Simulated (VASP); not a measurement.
# CsMgBiO3 (R3m) in VASP: relaxation of cell and atoms with LDA

Aim: the relaxation of cell and atoms of CsMgBiO3 with LDA.

All numbers are computed with VASP 6.6.1; they aren't measurements. Logs are shortened: lines on timing, memory, paths and dates and some standing lists are left out, and cuts for length are marked.

## (1) The cell of the first run

It takes space group R3m (No. 160, trigonal). The conventional cell has a = 6.461 Å, b = 6.461 Å, c = 11.391 Å, α = 90.00°, β = 90.00°, γ = 120.00°. Within 4.4 Å of Cs (site symmetry 3m) lie 9 O at 3.33 to 3.50 Å and 4 Bi at 3.74 to 4.01 Å and 4 Mg at 3.78 to 4.38 Å. Within 2.5 Å of Mg (site symmetry 3m) lie 3 O at 1.91 Å. Bi (site symmetry 3m) has 3 O at 2.10 Å within 2.8 Å. Within 2.5 Å of O (site symmetry m) lie 1 Mg at 1.91 Å and 1 Bi at 2.10 Å.

## (2) Relaxation of cell and atoms, LDA

INCAR

```
PREC = Accurate
ENCUT = 840
EDIFF = 1E-7
ISMEAR = -1
SIGMA = 0.01
LREAL = False
LASPH = True
NELM = 120
ALGO = Normal
ISIF = 3
LWAVE = False
LCHARG = False
IBRION = 2
NSW = 80
EDIFFG = -0.005
GGA_COMPAT = False
NELMIN = 4
```

KPOINTS

```
Automatic mesh
0
Gamma
  4 4 4
```

POSCAR

```
CsMgBiO3
1.0
    3.2305168850      1.8651397932      3.7970092067
   -3.2305168850      1.8651397932      3.7970092067
    0.0000000000     -3.7302795864      3.7970092067
Cs Mg Bi O
1 1 1 3
Direct
    0.9172816533      0.9172816533      0.9172816533
    0.3021917433      0.3021917433      0.3021917433
    0.5652985533      0.5652985533      0.5652985533
    0.4913922600      0.9822380200      0.4913922600
    0.4913922600      0.4913922600      0.9822380200
    0.9822380200      0.4913922600      0.4913922600
```

Potentials or basis: VASP PAW LDA potentials, release 64 (Cs_sv, Mg_sv, Bi_d, O).

On the command line:

```sh
cat potpaw_LDA.64/Cs_sv/POTCAR potpaw_LDA.64/Mg_sv/POTCAR potpaw_LDA.64/Bi_d/POTCAR potpaw_LDA.64/O/POTCAR > POTCAR
mpirun -np 1 vasp_std > vasp.out
```

OUTCAR:

```text
PREC = Accurate
   ENCUT = 840
   EDIFF = 1E-7
   ISMEAR = -1
   LREAL = False
   LASPH = True
   NELM = 120
   ISIF = 3
   IBRION = 2
   NSW = 80
   EDIFFG = -0.005
   NELMIN = 4

 ion  position               nearest neighbor table
   1  0.917  0.917  0.917-
   2  0.302  0.302  0.302-   4 1.91   6 1.91   5 1.91   3 3.00
   3  0.565  0.565  0.565-   4 2.10   6 2.10   5 2.10   2 3.00
   4  0.491  0.982  0.491-   2 1.91   3 2.10
   5  0.491  0.491  0.982-   2 1.91   3 2.10
   6  0.982  0.491  0.491-   2 1.91   3 2.10

  LATTYP: Found a trigonal (rhomboedric) cell.
 ALAT       =     5.3228060934
 COS(alpha) =     0.2632964959

  Lattice vectors:

 A1 = (   3.2305168850,   1.8651397932,   3.7970092067)
 A2 = (  -3.2305168850,   1.8651397932,   3.7970092067)
 A3 = (   0.0000000000,  -3.7302795864,   3.7970092067)

Analysis of symmetry for initial positions (statically):
=====================================================================
 Subroutine PRICEL returns:
 Original cell was already a primitive cell.

 Routine SETGRP: Setting up the symmetry group for a
 trigonal (rhombohedral) supercell.

 Subroutine GETGRP returns: Found  6 space group operations
 (whereof  6 operations were pure point group operations)
 out of a pool of 12 trial point group operations.

The static configuration has the point symmetry C_3v.

Analysis of symmetry for dynamics (positions and initial velocities):
=====================================================================
 Subroutine PRICEL returns:
 Original cell was already a primitive cell.

 Routine SETGRP: Setting up the symmetry group for a
 trigonal (rhombohedral) supercell.

 Subroutine GETGRP returns: Found  6 space group operations
 (whereof  6 operations were pure point group operations)
 out of a pool of 12 trial point group operations.

The dynamic configuration has the point symmetry C_3v.

 Subroutine INISYM returns: Found  6 space group operations
 (whereof  6 operations are pure point group operations),
 and found     1 'primitive' translations

----------------------------------------------------------------------------------------

                                     Primitive cell

  volume of cell :     137.2702

  direct lattice vectors                    reciprocal lattice vectors
     3.230516885  1.865139793  3.797009207     0.154773994  0.089358807  0.087788392
    -3.230516885  1.865139793  3.797009207    -0.154773994  0.089358807  0.087788392
     0.000000000 -3.730279586  3.797009207     0.000000000 -0.178717614  0.087788392

  length of vectors
     5.322806093  5.322806093  5.322806093     0.199115010  0.199115010  0.199115010

  position of ions in fractional coordinates (direct lattice)
     0.917281653  0.917281653  0.917281653
     0.302191743  0.302191743  0.302191743
     0.565298553  0.565298553  0.565298553
     0.491392260  0.982238020  0.491392260
     0.491392260  0.491392260  0.982238020
     0.982238020  0.491392260  0.491392260

  ion indices of the primitive-cell ions
   primitive index   ion index
                 1           1
                 2           2
                 3           3
                 4           4
                 5           5
                 6           6

----------------------------------------------------------------------------------------

 KPOINTS: Automatic mesh

Automatic generation of k-mesh.
 Grid dimensions read from file:
 generate k-points for:    4    4    4

 Generating k-lattice:

  Cartesian coordinates                     Fractional coordinates (reciprocal lattice)
     0.038693498  0.022339702  0.021947098     0.250000000  0.000000000 -0.000000000
    -0.038693498  0.022339702  0.021947098     0.000000000  0.250000000 -0.000000000
     0.000000000 -0.044679403  0.021947098    -0.000000000 -0.000000000  0.250000000

  Length of vectors
     0.049778753  0.049778753  0.049778753

  Shift w.r.t. Gamma in fractional coordinates (k-lattice)
     0.000000000  0.000000000  0.000000000

 Subroutine IBZKPT returns following result:
 ===========================================

 Found     13 irreducible k-points:

 Following reciprocal coordinates:
            Coordinates               Weight
  0.000000  0.000000  0.000000      1.000000
  0.250000 -0.000000  0.000000      6.000000
  0.500000 -0.000000  0.000000      3.000000
  0.250000  0.250000  0.000000      6.000000
  0.500000  0.250000 -0.000000     12.000000
 -0.250000  0.250000  0.000000      6.000000
  0.500000  0.500000  0.000000      3.000000
  0.250000  0.250000  0.250000      2.000000
  0.500000  0.250000  0.250000      6.000000
 -0.250000  0.250000  0.250000      6.000000
  0.500000  0.500000  0.250000      6.000000
 -0.250000  0.500000  0.250000      6.000000
  0.500000  0.500000  0.500000      1.000000
   k-points           NKPTS =     13   k-points in BZ     NKDIM =     13   number of bands    NBANDS=     31
   number of dos      NEDOS =    301   number of ions     NIONS =      6
   total plane-waves  NPLWV = 125000
   dimension x,y,z NGX =    50 NGY =   50 NGZ =   50
   dimension x,y,z NGXF=   100 NGYF=  100 NGZF=  100
   ions per type =               1   1   1   3
   NGX,Y,Z   is equivalent  to a cutoff of  15.62, 15.62, 15.62 a.u.
   NGXF,Y,Z  is equivalent  to a cutoff of  31.23, 31.23, 31.23 a.u.
 SYSTEM =  unknown system
   PREC   = accura    normal or accurate (medium, high low for compatibility)
   ISTART =      0    job   : 0-new  1-cont  2-samecut
   ICHARG =      2    charge: 1-file 2-atom 10-const
   ISPIN  =      1    spin polarized calculation?
   LNONCOLLINEAR =      F non collinear calculations
   LSORBIT =      F    spin-orbit coupling
   LASPH  =      T    aspherical Exc in radial PAW
   ENCUT  =  840.0 eV  61.74 Ry    7.86 a.u.  12.58 12.58 12.58*2*pi/ulx,y,z
   NELM   =    120;   NELMIN=  4; NELMDL= -5     # of ELM steps
   EDIFF  = 0.1E-06   stopping-criterion for ELM
   LREAL  =      F    real-space projection
   EDIFFG = -.5E-02   stopping-criterion for IOM
   NSW    =     80    number of steps for IOM
   IBRION =      2    ionic relax: 0-MD 1-quasi-New 2-CG
   NFREE  =      1    steps in history (QN), initial steepest desc. (CG)
   ISIF   =      3    stress and relaxation
   ISYM   =      2    0-nonsym 1-usesym 2-fastsym
   POTIM  = 0.5000    time-step for ionic-motion
   TEBEG  =    0.0;   TEEND  =   0.0 temperature during run
   PSTRESS=    0.0 pullay stress
   NELECT =      52.0000    total number of electrons
   NUPDOWN=      -1.0000    fix difference up-down
   EMIN   =  10.00;   EMAX   =-10.00  energy-range for DOS
   EFERMI =   0.00;   METHOD = LEGACY
   ISMEAR =    -1;   SIGMA  =   0.01  broadening in eV -4-tet -1-fermi 0-gaus
   EFERMI_NEDOS =   21; number of points for ismear=-14 and -15
   IALGO  =     38    algorithm
   IMIX   =      4    mixing-type and parameters
     AMIX     =   0.40;   BMIX     =  1.00
     AMIX_MAG =   1.60;   BMIX_MAG =  1.00
  volume/ion in A,a.u.               =      22.88       154.39
  Fermi-wavevector in a.u.,A,eV,Ry     =   1.184542  2.238460 19.090879  1.403140
  Thomas-Fermi vector in A             =   2.320754
   LORBIT       =      0    0 simple, 1 ext, 2 COOP (PROOUT), +10 PAW based schemes
   GGA     = CA    functional components
   LHFCALC =     F    Hartree Fock is set to
   AEXX    =    0.0000 exact exchange contribution
   IVDW    =     0    specifies the selected vdW correction
   LEPSILON=     F    determine dielectric tensor
   LRPA    =     F    only Hartree local field effects (RPA)
 conjugate gradient relaxation of ions
 non-spin polarized calculation
  energy-cutoff  :      840.00
  volume of cell :      137.27
 maximum number of plane-waves:      7603
   NGX = 25   NGY = 25   NGZ = 25

--------------------------------------- Ionic step        1  -------------------------------------------

 number of electron      52.0000000 magnetization

 Free energy of the ion-electron system (eV)
  ---------------------------------------------------
  ext. energy  EPLUGINS =         0.00000000
  ---------------------------------------------------
  free energy    TOTEN  =       -33.92870357 eV

  energy without entropy =      -33.92870357  energy(sigma->0) =      -33.92870357

------------------------ aborting loop because EDIFF is reached ----------------------------------------

  FORCE on cell =-STRESS in cart. coord.  units (eV):
  Direction    XX          YY          ZZ          XY          YZ          ZX
  --------------------------------------------------------------------------------------
  -------------------------------------------------------------------------------------
  Total       -4.1695736     -4.1695736     -1.8710206      0.0000000      0.0000000      0.0000000
  in kB      -48.6660304    -48.6660305    -21.8379989      0.0000000      0.0000000      0.0000000
  external PRESSURE =     -39.7233533 kB  Pullay stress =       0.0000000 kB
[... 101 lines left out ...]
  FREE ENERGIE OF THE ION-ELECTRON SYSTEM (eV)
  ---------------------------------------------------
  free  energy   TOTEN  =       -34.0294659369 eV

  energy  without entropy=      -34.0294659369  energy(sigma->0) =      -34.02946594

[... ionic steps 4 to 29 ...]

--------------------------------------- Ionic step       30  -------------------------------------------

 number of electron      52.0000007 magnetization

------------------------ aborting loop because EDIFF is reached ----------------------------------------

  FORCE on cell =-STRESS in cart. coord.  units (eV):
  Direction    XX          YY          ZZ          XY          YZ          ZX
  --------------------------------------------------------------------------------------
  -------------------------------------------------------------------------------------
  Total       -0.0192791     -0.0192791      0.0018538      0.0000000      0.0000000      0.0000000
  in kB       -0.2394759     -0.2394759      0.0230272      0.0000000      0.0000000      0.0000000
  external PRESSURE =      -0.1519749 kB  Pullay stress =       0.0000000 kB
[... 65 lines left out ...]
  energy  without entropy=      -34.0644099045  energy(sigma->0) =      -34.06440990

--------------------------------------- Ionic step       32  -------------------------------------------

 number of electron      52.0000007 magnetization

 Free energy of the ion-electron system (eV)
  ---------------------------------------------------
  ext. energy  EPLUGINS =         0.00000000
  ---------------------------------------------------
  free energy    TOTEN  =       -34.06441404 eV

  energy without entropy =      -34.06441404  energy(sigma->0) =      -34.06441404

 E-fermi :   2.1428     XC(G=0):  -9.1612

 val. band max:        1.9156359184   @ k =   0.5000   0.5000   0.5000
 cond. band min:       4.6074982241   @ k =   0.5000   0.5000   0.5000
 fundamental gap:      2.6918623057
 Fermi energy:         2.1428014657

 k-point     1 :       0.0000    0.0000    0.0000
  band No.  band energies     occupation
      1     -70.8242      2.00000
      2     -38.4412      2.00000
      3     -38.2717      2.00000
      4     -38.2717      2.00000
      5     -20.4079      2.00000
      6     -20.4079      2.00000
[... 464 lines left out ...]
  FREE ENERGIE OF THE ION-ELECTRON SYSTEM (eV)
  ---------------------------------------------------
  free  energy   TOTEN  =       -34.0644140403 eV

  energy  without entropy=      -34.0644140403  energy(sigma->0) =      -34.06441404

 reached required accuracy - stopping structural energy minimisation
```

Wall time 31 min (1 thread of Intel Xeon Platinum 8259CL at 2.50GHz (Skylake/Cascade Lake), shared host); peak memory 0.37 GiB.

Results:

```yaml
Free_energy: -34.0644 eV
Relaxed_volume: 21.50 Å³/atom
Relaxed_cell: a = 5.230 Å, b = 5.230 Å, c = 5.230 Å, α = 73.93°, β = 73.93°, γ = 73.93°
Space_group_after_relaxing_to_0.1_Å: R3m (No. 160)
Energy_gained_by_relaxing: 22.6 meV/atom
Ionic_steps: 32
Pressure_after_relaxing: 0.0 GPa
Band_gap_on_the_k_mesh: 2.69 eV
```

The path:
| step | energy change (eV) | largest force (eV/Å) | pressure (GPa) | volume (Å³) |
| --- | --- | --- | --- | --- |
| 1 | 0.0000 | 0.7974 | -3.97 | 137.27 |
| 2 | -0.0163 | 2.0137 | 3.54 | 126.29 |
| 3 | -0.1008 | 0.5549 | -0.40 | 131.31 |
| 4 | -0.1138 | 0.1963 | -0.11 | 129.75 |
| 5 | -0.1139 | 0.2259 | -0.08 | 129.57 |
| 6 | -0.1200 | 0.1160 | 0.04 | 128.81 |
| 7 | -0.1213 | 0.1185 | 0.12 | 128.24 |
| 8 | -0.1225 | 0.1152 | -0.14 | 128.44 |
| 9 | -0.1227 | 0.1772 | -0.30 | 128.57 |
| 10 | -0.1233 | 0.1612 | -0.31 | 128.52 |
| 11 | -0.1249 | 0.1121 | -0.27 | 128.37 |
| 12 | -0.1271 | 0.0862 | -0.19 | 128.06 |
| 13 | -0.1272 | 0.1907 | -0.01 | 127.45 |
| 14 | -0.1279 | 0.1091 | -0.10 | 127.75 |
| 15 | -0.1294 | 0.0656 | -0.04 | 127.54 |
| 16 | -0.1308 | 0.0874 | 0.15 | 126.91 |
| 17 | -0.1308 | 0.0658 | 0.13 | 127.01 |
| 18 | -0.1316 | 0.0539 | 0.09 | 127.09 |
| 19 | -0.1329 | 0.0469 | 0.01 | 127.33 |
| 20 | -0.1330 | 0.0670 | -0.05 | 127.44 |
| 21 | -0.1333 | 0.0761 | 0.11 | 127.38 |
| 22 | -0.1333 | 0.0773 | 0.13 | 127.37 |
| 23 | -0.1336 | 0.0701 | 0.13 | 127.47 |
| 24 | -0.1345 | 0.0485 | 0.11 | 127.78 |
| 25 | -0.1354 | 0.0298 | 0.08 | 128.39 |
| 26 | -0.1355 | 0.0453 | 0.08 | 128.65 |
| 27 | -0.1356 | 0.0379 | -0.01 | 129.17 |
| 28 | -0.1357 | 0.0063 | 0.01 | 128.94 |
| 29 | -0.1357 | 0.0064 | 0.02 | 128.94 |
| 30 | -0.1357 | 0.0106 | -0.02 | 128.98 |
| 31 | -0.1357 | 0.0076 | -0.01 | 128.98 |
| 32 | -0.1357 | 0.0019 | 0.00 | 128.98 |

Final structure:
```
CELL_PARAMETERS angstrom
3.14525 1.81591 3.76366
-3.14525 1.81591 3.76366
0.00000 -3.63182 3.76366
ATOMIC_POSITIONS crystal
Cs 0.89966 0.89966 0.89966
Mg 0.30737 0.30737 0.30737
Bi 0.56643 0.56643 0.56643
O 0.49687 0.98259 0.49687
O 0.49687 0.49687 0.98259
O 0.98259 0.49687 0.49687
```

Levels at points of the mesh, in eV from the valence-band top:
```tsv
k point	band 22	band 23	band 24	band 25	band 26	band 27	band 28	band 29	band 30	band 31
(0.00, 0.00, 0.00)	-2.08	-1.94	-1.51	-1.51	-1.07	2.87	4.65	4.65	5.81	5.81
(0.50, 0.00, 0.00)	-2.00	-1.99	-1.57	-1.42	-1.12	3.08	4.43	5.05	5.47	5.94
(0.50, 0.50, 0.00)	-2.02	-1.85	-1.57	-1.32	-0.51	2.99	3.64	4.23	5.31	6.26
(0.50, 0.50, 0.50)	-1.79	-1.49	-1.49	-1.00	0.00	2.69	2.69	2.83	3.98	7.63
```

Caveat: spin-orbit coupling is left out, which moves the levels of the heavy elements.
